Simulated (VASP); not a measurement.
Input of a VASP 6.6.1 run:

The input INCAR:

```
SYSTEM = Si4Mo3
  ALGO = Normal
  EDIFF = 1E-6
  ENCUT = 500
  GGA = PE
  GGA_COMPAT = .FALSE.
  ISIF = 2
  ISMEAR = 0
  LASPH = .TRUE.
  LCHARG = .TRUE.
  LELF = .TRUE.
  LREAL = .FALSE.
  LVHAR = .TRUE.
  LWAVE = .FALSE.
  NBANDS = 38
  NELM = 120
  PREC = Accurate
  SIGMA = 0.2
```

The input KPOINTS:

```
k-points
0
G
  3 3 4
  0 0 0
```

POSCAR

```
Si4Mo3
1.0
    7.8962818562      0.0000000000      0.0000000000
   -3.9481409281      6.8383806829      0.0000000000
    0.0000000000      0.0000000000      4.5751517373
Si Mo
4 3
Direct
    0.5000000000      0.0000000000      0.5000000000
    0.0000000000      0.5000000000      0.5000000000
    0.5000000000      0.5000000000      0.5000000000
    0.0000000000      0.0000000000      0.0000000000
    0.0000000000      0.0000000000      0.5000000000
    0.3333333333      0.6666666667      0.5000000000
    0.6666666667      0.3333333333      0.5000000000
```

Potentials or basis: VASP PAW PBE potentials, release 64 (Si, Mo_sv).

Launch:

```bash
$ cat potpaw_PBE.64/Si/POTCAR potpaw_PBE.64/Mo_sv/POTCAR > POTCAR
$ mpirun -np 1 vasp_std > vasp.out
```

Q: What does it give for the band gap on the k mesh?

A: Zero (bands 29 and 30 overlap by 0.01 eV).

Q: Predict the pressure.

A: 0.0 GPa.

Cost: the PBE single point behind this (7 atoms in its input) needed 66 s of wall time on one MPI rank of Intel Xeon 8481C. The host was shared, so the time is rough.
